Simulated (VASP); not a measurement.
Wanted: the native input for a VASP 6.6.1 run.

```yaml
Task: relaxation of cell and atoms
Functional: PBE
Potentials_or_basis: VASP PAW PBE potentials, release 64 (H_h, F_h)
Cutoff: 1350 eV
k_mesh: 10 × 10 × 6
Occupations: gaussian, width 0.02 eV
Spin: no spin polarisation
Dipole_correction: no
Further_INCAR_settings: ALGO = Normal; EDIFF = 1e-07; IBRION = 2; EDIFFG = -0.01; NSW = 100; ISIF = 3
```

The structure of HF lies in POSCAR:

```
HF
1.0
    2.2153119591      0.0000000000      0.0000000000
    0.0000000000      2.2153119591      0.0000000000
    0.0000000000      0.0000000000      3.9234156163
H F
1 1
Direct
    0.5000000000      0.5000000000      0.0000000000
    0.0000000000      0.0000000000      0.0000000000
```

The input as run:

INCAR

```
SYSTEM = HF
  PREC = Accurate
  ENCUT = 1350
  EDIFF = 1E-7
  ISMEAR = 0
  SIGMA = 0.02
  LREAL = .False.
  LASPH = .True.
  NELM = 120
  ALGO = Normal
  ISIF = 3
  LWAVE = .False.
  LCHARG = .False.
  GGA = PE
  IBRION = 2
  NSW = 100
  EDIFFG = -0.01
  GGA_COMPAT = .False.
  NELMIN = 4
```

KPOINTS

```
regular mesh
0
Gamma
  10 10 6
  0 0 0
```

Potentials or basis: VASP PAW PBE potentials, release 64 (H_h, F_h).

The run is started by

```sh
$ cat potpaw_PBE.64/H_h/POTCAR potpaw_PBE.64/F_h/POTCAR > POTCAR
$ mpirun -np 1 vasp_std > vasp.out
```

Results of the run:

```json
{
 "Relaxed volume": "8.83 Å³/atom",
 "Relaxed cell": "a = 2.210 Å, b = 2.210 Å, c = 3.615 Å, α = 90.00°, β = 90.00°, γ = 90.00°",
 "Space group after relaxing (to 0.1 Å)": "P4/mmm (No. 123)",
 "Energy gained by relaxing": "1.4 meV/atom",
 "Ionic steps": "8",
 "Pressure after relaxing": "0.0 GPa",
 "Band gap on the k mesh": "2.96 eV (least direct gap 3.80 eV)"
}
```

It took 2.5 min on 1 thread of AMD EPYC 7R43 64-Core Processor (Zen 3) (shared host), peak memory 0.17 GiB.
